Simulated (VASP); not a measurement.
A run of VASP 6.6.1 is set up as follows.

File INCAR:

```
PREC     = Accurate       # precision mode
ENCUT    = 600            # plane-wave cutoff, eV
EDIFF    = 1E-6           # SCF threshold, eV
ISMEAR   = 0              # smearing method
SIGMA    = 0.1            # smearing width, eV
LREAL    = F              # projectors in reciprocal space
LASPH    = T              # aspherical terms in the spheres
NELM     = 120            # most SCF steps
ALGO     = Normal         # electronic algorithm
ISIF     = 2              # what is computed and relaxed
LWAVE    = F              # write WAVECAR
LCHARG   = F              # write CHGCAR
GGA      = PE             # functional
NBANDS   = 36             # bands
GGA_COMPAT= F
```

The input KPOINTS:

```
Automatic mesh
0
Gamma
  4 4 4
```

Contents of POSCAR:

```
PbC
1.0
   -2.7193689426      2.7193689426      4.0373340376
    2.7193689426     -2.7193689426      4.0373340376
    2.7193689426      2.7193689426     -4.0373340376
Pb C
3 3
Direct
    0.7500000000      0.2500000000      0.5000000000
    0.2500000000      0.7500000000      0.5000000000
    0.0000000000      0.0000000000      0.0000000000
    0.3363922014      0.3363922014      0.0000000000
    0.6636077986      0.6636077986      0.0000000000
    0.5000000000      0.5000000000      0.0000000000
```

Potentials or basis: VASP PAW PBE potentials, release 64 (Pb_d, C).

Launch:

```bash
$ cat potpaw_PBE.64/Pb_d/POTCAR potpaw_PBE.64/C/POTCAR > POTCAR
$ mpirun -np 1 vasp_std > vasp.out
```

Question: Predict the band gap on the k mesh.

Answer: Zero (bands 27 and 28 overlap by 1.67 eV).

Question: Predict the largest force.

Answer: 0.112 eV/Å.

Question: Predict the pressure.

Answer: 0.2 GPa.

Stress tensor (GPa, compression positive):
```
 0.55  0.00  0.00
 0.00  0.55  0.00
 0.00  0.00 -0.38
```

Caveat: spin-orbit coupling is left out, which moves the levels of the heavy elements.

Run time: the PBE single point behind this (6 atoms in its input) took 2.2 min on one MPI rank of Intel Xeon 8481C. The host was shared, so the time is rough.
